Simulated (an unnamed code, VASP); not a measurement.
**One calculation of B3C2, two programs**

File INCAR:

```
PREC = Accurate
ENCUT = 1300
EDIFF = 1E-7
ISMEAR = 0
SIGMA = 0.1
LREAL = False
LASPH = True
NELM = 120
ALGO = Normal
ISIF = 3
LWAVE = False
LCHARG = False
GGA = PE
IBRION = 2
NSW = 90
EDIFFG = -0.04
GGA_COMPAT = False
NELMIN = 4
```

The input KPOINTS:

```
regular mesh
0
Gamma
  6 6 4
```

The input POSCAR:

```
B3C2
1.0
    3.9462724500      0.0000000000      0.0000000000
   -1.9731362300      3.4175721900      0.0000000000
    0.0000000000      0.0000000000      4.3169870600
B C
3 2
Direct
    0.5000000000      0.0000000000      0.0000000000
    0.0000000000      0.5000000000      0.0000000000
    0.5000000000      0.5000000000      0.0000000000
    0.3333333300      0.6666666700      0.0000000000
    0.6666666700      0.3333333300      0.0000000000
```

Input for the unnamed code:

```yaml
crystal:
  lattice:
    - [3.94627245, 0.0, 0.0]
    - [-1.97313623, 3.41757219, 0.0]
    - [0.0, 0.0, 4.31698706]
  atoms:
    - { symbol: B, position: [0.5, 0.0, 0.0] }
    - { symbol: B, position: [0.0, 0.5, 0.0] }
    - { symbol: B, position: [0.5, 0.5, 0.0] }
    - { symbol: C, position: [0.33333333, 0.66666667, 0.0] }
    - { symbol: C, position: [0.66666667, 0.33333333, 0.0] }
basis:
  ecutwfc: 420
kpoints:
  mp_grid: { grid: [6, 6, 4] }
hamiltonian:
  xc: pbe
scf:
  occupations: { method: gaussian, width: 0.1 }
  lower_state_search: "off"
output:
  forces: true
  stress: true
  eigenvalues: true
relax:
  adjacent_minimum: "off"
  f_tol: 0.04
  max_steps: 70
  cell: { stress_tol: 0.4 }
```

Alike in both runs: task relaxation of cell and atoms; functional PBE; k mesh 6 × 6 × 4; occupations gaussian, width 0.1 eV; no spin polarisation.

|  | VASP | unnamed code |
| --- | --- | --- |
| version | VASP 6.6.1 | unnamed code |
| potentials or method | VASP PAW PBE potentials, release 64 (B_h, C_h) | scalar-relativistic, plane waves, PAW |
| plane-wave cutoff (eV) | 1300 | 420 |
| valence electrons in the cell | 17 | 17 |

The unnamed code gave:

- gap on the k mesh at the Fermi level, each at its own relaxed structure (eV): none
- relaxed volume (Å³/atom): 18.70
- relaxed length of the cell vector where the two differ most in proportion (Å): 4.209

**Question.** Which values does VASP return?

**Answer.** gap on the k mesh at the Fermi level, each at its own relaxed structure (eV): none; relaxed volume (Å³/atom): 19.11; relaxed length of the cell vector where the two differ most in proportion (Å): 4.310.

A gap of «none» marks a metal or a gap that the smearing closes.

The k mesh is coarse, so the values compare programs but aren't converged. Noted on VASP's run: the volume moved by over 15 %.

Cost of the runs:

|  | unnamed code | VASP |
| --- | --- | --- |
| wall time | 38 s | not given |
| run on | 1 thread | 1 core |
| processor | Intel Xeon at 2.5 GHz (Skylake/Cascade Lake) | Intel Xeon Platinum 8259CL (Skylake/Cascade Lake) |
| launch command | `dft run input.yaml --threads 1 --pin off --max-ram 2560MiB --backend cpu --events-out ev --progress --plain --runs-dir out` | `mpirun -np 1 vasp_std > vasp.out` |

Each time is that of a single run on a host shared with other jobs, which can slow it. The unnamed code's time covers its whole relaxation, of 12 steps. The unnamed code was a development build.
